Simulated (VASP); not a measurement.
# TiN (Fm-3m) in VASP: single point with PBE+D3(BJ)

Aim: the single point of TiN with PBE+D3(BJ).

All numbers are computed with VASP 6.6.1; they aren't measurements. Logs are shortened: lines on timing, memory, paths and dates and some standing lists are left out, and cuts for length are marked.

### Step 1. The cell of the first run

It takes space group Fm-3m (No. 225, cubic). Conventional cell: a = 4.205 Å, b = 4.205 Å, c = 4.205 Å, α = 90.00°, β = 90.00°, γ = 90.00°. Ti (site symmetry m-3m) has 6 N at 2.10 Å within 2.8 Å. N (site symmetry m-3m) has 6 Ti at 2.10 Å within 2.8 Å.

### Step 2. Single point, PBE+D3(BJ)

File INCAR:

```
SYSTEM = TiN
PREC = Accurate ; ENCUT = 600
EDIFF = 1E-6 ; ISMEAR = 0
SIGMA = 0.1 ; LREAL = .False.
LASPH = .True. ; NELM = 120
ALGO = Normal ; ISIF = 2
LWAVE = .False. ; LCHARG = .True.
GGA = PE ; IVDW = 12
LELF = .True. ; LVHAR = .True.
NBANDS = 16 ; GGA_COMPAT = .False.
```

File KPOINTS:

```
regular mesh
0
Gamma
  18 18 18
  0 0 0
```

File POSCAR:

```
TiN
1.0
    0.0000000000      2.1027307800      2.1027307800
    2.1027307800      0.0000000000      2.1027307800
    2.1027307800      2.1027307800      0.0000000000
Ti N
1 1
Direct
    0.0000000000      0.0000000000      0.0000000000
    0.5000000000      0.5000000000      0.5000000000
```

Potentials or basis: VASP PAW PBE potentials, release 64 (Ti_sv, N).

The run is started by

```bash
> cat potpaw_PBE.64/Ti_sv/POTCAR potpaw_PBE.64/N/POTCAR > POTCAR
> mpirun -np 1 vasp_std > vasp.out
```

OUTCAR:

```text
SYSTEM = TiN
   PREC = Accurate
   ENCUT = 600
   EDIFF = 1E-6
   ISMEAR = 0
   LREAL = .False.
   LASPH = .True.
   NELM = 120
   ISIF = 2
   GGA = PE
   IVDW = 12
 IVDW          = 12

 ion  position               nearest neighbor table
   1  0.000  0.000  0.000-   2 2.10   2 2.10   2 2.10   2 2.10   2 2.10   2 2.10
   2  0.500  0.500  0.500-   1 2.10   1 2.10   1 2.10   1 2.10   1 2.10   1 2.10

  LATTYP: Found a face centered cubic cell.
 ALAT       =     4.2054615600

  Lattice vectors:

 A1 = (   0.0000000000,   2.1027307800,   2.1027307800)
 A2 = (   2.1027307800,   0.0000000000,   2.1027307800)
 A3 = (   2.1027307800,   2.1027307800,   0.0000000000)

Analysis of symmetry for initial positions (statically):
=====================================================================
 Subroutine PRICEL returns:
 Original cell was already a primitive cell.

 Routine SETGRP: Setting up the symmetry group for a
 face centered cubic supercell.

 Subroutine GETGRP returns: Found 48 space group operations
 (whereof 48 operations were pure point group operations)
 out of a pool of 48 trial point group operations.

The static configuration has the point symmetry O_h .

Analysis of symmetry for dynamics (positions and initial velocities):
=====================================================================
 Subroutine PRICEL returns:
 Original cell was already a primitive cell.

 Routine SETGRP: Setting up the symmetry group for a
 face centered cubic supercell.

 Subroutine GETGRP returns: Found 48 space group operations
 (whereof 48 operations were pure point group operations)
 out of a pool of 48 trial point group operations.

The dynamic configuration has the point symmetry O_h .

 Subroutine INISYM returns: Found 48 space group operations
 (whereof 48 operations are pure point group operations),
 and found     1 'primitive' translations

----------------------------------------------------------------------------------------

                                     Primitive cell

  volume of cell :      18.5944

  direct lattice vectors                    reciprocal lattice vectors
     0.000000000  2.102730780  2.102730780    -0.237786028  0.237786028  0.237786028
     2.102730780  0.000000000  2.102730780     0.237786028 -0.237786028  0.237786028
     2.102730780  2.102730780  0.000000000     0.237786028  0.237786028 -0.237786028

  length of vectors
     2.973710387  2.973710387  2.973710387     0.411857482  0.411857482  0.411857482

  position of ions in fractional coordinates (direct lattice)
     0.000000000  0.000000000  0.000000000
[... 79 lines left out ...]
   LREAL  =      F    real-space projection
   EDIFFG = 0.1E-04   stopping-criterion for IOM
   NSW    =      0    number of steps for IOM
   IBRION =     -1    ionic relax: 0-MD 1-quasi-New 2-CG
   NFREE  =      0    steps in history (QN), initial steepest desc. (CG)
   ISIF   =      2    stress and relaxation
   ISYM   =      2    0-nonsym 1-usesym 2-fastsym
   POTIM  = 0.5000    time-step for ionic-motion
   TEBEG  =    0.0;   TEEND  =   0.0 temperature during run
   PSTRESS=    0.0 pullay stress
   NELECT =      17.0000    total number of electrons
   NUPDOWN=      -1.0000    fix difference up-down
   EMIN   =  10.00;   EMAX   =-10.00  energy-range for DOS
   EFERMI =   0.00;   METHOD = LEGACY
   ISMEAR =     0;   SIGMA  =   0.10  broadening in eV -4-tet -1-fermi 0-gaus
   EFERMI_NEDOS =   21; number of points for ismear=-14 and -15
   IALGO  =     38    algorithm
   IMIX   =      4    mixing-type and parameters
     AMIX     =   0.40;   BMIX     =  1.00
     AMIX_MAG =   1.60;   BMIX_MAG =  1.00
  volume/ion in A,a.u.               =       9.30        62.74
  Fermi-wavevector in a.u.,A,eV,Ry     =   1.588903  3.002592 34.349455  2.524614
  Thomas-Fermi vector in A             =   2.687835
   LORBIT       =      0    0 simple, 1 ext, 2 COOP (PROOUT), +10 PAW based schemes
   GGA     = PE    functional components
   LHFCALC =     F    Hartree Fock is set to
   AEXX    =    0.0000 exact exchange contribution
   IVDW    =    12    specifies the selected vdW correction
   LEPSILON=     F    determine dielectric tensor
   LRPA    =     F    only Hartree local field effects (RPA)
 non-spin polarized calculation
 Gauss-broadening in eV      SIGMA  =   0.10
  energy-cutoff  :      600.00
  volume of cell :       18.59
 maximum number of plane-waves:       636
   NGX = 11   NGY = 11   NGZ = 11

 number of electron      16.9999998 magnetization

 Free energy of the ion-electron system (eV)
  ---------------------------------------------------
  ext. energy  EPLUGINS =         0.00000000
  ---------------------------------------------------
  free energy    TOTEN  =       -19.62298606 eV

  energy without entropy =      -19.61890120  energy(sigma->0) =      -19.62094363

 E-fermi :  11.8048     XC(G=0): -13.1630

 val. band max:       11.7715556389   @ k =  -0.1667   0.1111   0.0000
 cond. band min:      11.8109184134   @ k =   0.1111   0.0556   0.0000
 fundamental gap:      0.0393627745
 Fermi energy:        11.8047705537

 k-point     1 :       0.0000    0.0000    0.0000
  band No.  band energies     occupation
      1     -46.0307      2.00000
      2     -21.9912      2.00000
      3     -21.9912      2.00000
      4     -21.9912      2.00000
      5      -5.4607      2.00000
      6       9.7227      2.00000
[... 433 lines left out ...]
      3     -22.0435      2.00000
      4     -22.0107      2.00000
      5      -4.3765      2.00000
      6       6.2302      2.00000
[... 8 lines left out ...]
     15      24.9555      0.00000
     16      29.1722      0.00000

 [... further k-points ...]

------------------------ aborting loop because EDIFF is reached ----------------------------------------

 Edisp (eV)   -0.96157

 E8    (eV) :    -0.4060

  FORCE on cell =-STRESS in cart. coord.  units (eV):
  Direction    XX          YY          ZZ          XY          YZ          ZX
  --------------------------------------------------------------------------------------
  -------------------------------------------------------------------------------------
  Total       0.04432     0.04432     0.04432     0.00000    -0.00000     0.00000
  in kB       3.81920     3.81920     3.81920     0.00000    -0.00000     0.00000
  external pressure =        3.82 kB  Pullay stress =        0.00 kB

 VOLUME and BASIS-vectors are now :
 -----------------------------------------------------------------------------
  energy-cutoff  :      600.00
  volume of cell :       18.59
      direct lattice vectors                 reciprocal lattice vectors
     0.000000000  2.102730780  2.102730780    -0.237786028  0.237786028  0.237786028
     2.102730780  0.000000000  2.102730780     0.237786028 -0.237786028  0.237786028
     2.102730780  2.102730780  0.000000000     0.237786028  0.237786028 -0.237786028

 POSITION                                       TOTAL-FORCE (eV/Angst)
 -----------------------------------------------------------------------------------
      0.00000      0.00000      0.00000         0.000000     -0.000000      0.000000
      2.10273      2.10273      2.10273         0.000000      0.000000     -0.000000
 -----------------------------------------------------------------------------------
    total drift:                                0.000000     -0.000000     -0.000000

  FREE ENERGIE OF THE ION-ELECTRON SYSTEM (eV)
  ---------------------------------------------------
  free  energy   TOTEN  =       -20.5845525906 eV

  energy  without entropy=      -20.5804677238  energy(sigma->0) =      -20.58251016
```

OSZICAR:

```text
N       E                     dE             d eps       ncg     rms          rms(c)
DAV:   1     0.144524642324E+03    0.14452E+03   -0.90487E+03  6280   0.141E+03
DAV:   2    -0.158345887278E+02   -0.16036E+03   -0.15020E+03  6912   0.374E+02
DAV:   3    -0.245509956896E+02   -0.87164E+01   -0.86312E+01  8128   0.891E+01
DAV:   4    -0.247569542648E+02   -0.20596E+00   -0.20568E+00  7608   0.128E+01
DAV:   5    -0.247614946715E+02   -0.45404E-02   -0.45403E-02  7496   0.170E+00    0.188E+01
DAV:   6    -0.199655450704E+02    0.47959E+01   -0.12683E+01  8288   0.545E+01    0.681E+00
DAV:   7    -0.196562654507E+02    0.30928E+00   -0.16037E+00  7208   0.161E+01    0.517E+00
DAV:   8    -0.198469283551E+02   -0.19066E+00   -0.95583E-01  8664   0.146E+01    0.599E+00
DAV:   9    -0.196336481917E+02    0.21328E+00   -0.28789E-01  7240   0.846E+00    0.167E+00
DAV:  10    -0.196263436382E+02    0.73046E-02   -0.29604E-02  7784   0.197E+00    0.476E-01
DAV:  11    -0.196230030982E+02    0.33405E-02   -0.49461E-03  9248   0.930E-01    0.158E-01
DAV:  12    -0.196229791784E+02    0.23920E-04   -0.41941E-04  7176   0.194E-01    0.322E-02
DAV:  13    -0.196229878311E+02   -0.86526E-05   -0.29532E-05  6928   0.632E-02    0.218E-02
DAV:  14    -0.196229861932E+02    0.16378E-05   -0.41471E-06  7520   0.240E-02    0.980E-03
DAV:  15    -0.196229860622E+02    0.13104E-06   -0.10916E-06  5312   0.141E-02
   1 F= -.20584553E+02 E0= -.20582510E+02  d E =-.408487E-02
```

Run time: 50 s. Hardware: 1 thread of Intel Xeon 8481C, shared host; peak memory 0.21 GiB.

Results:

| Item | Value |
| --- | --- |
| Free energy | -20.5846 eV |
| Pressure | 0.4 GPa |
| Band gap on the k mesh | zero (an odd number of electrons rules out a gap without spin polarisation) |
| Dispersion energy per atom | -0.481 eV |

Caveat: an odd number of electrons without spin polarisation forces a metal; a magnetic or distorted state may lie lower.

The gap in the log of VASP goes by the Fermi energy; the results here count the filled bands.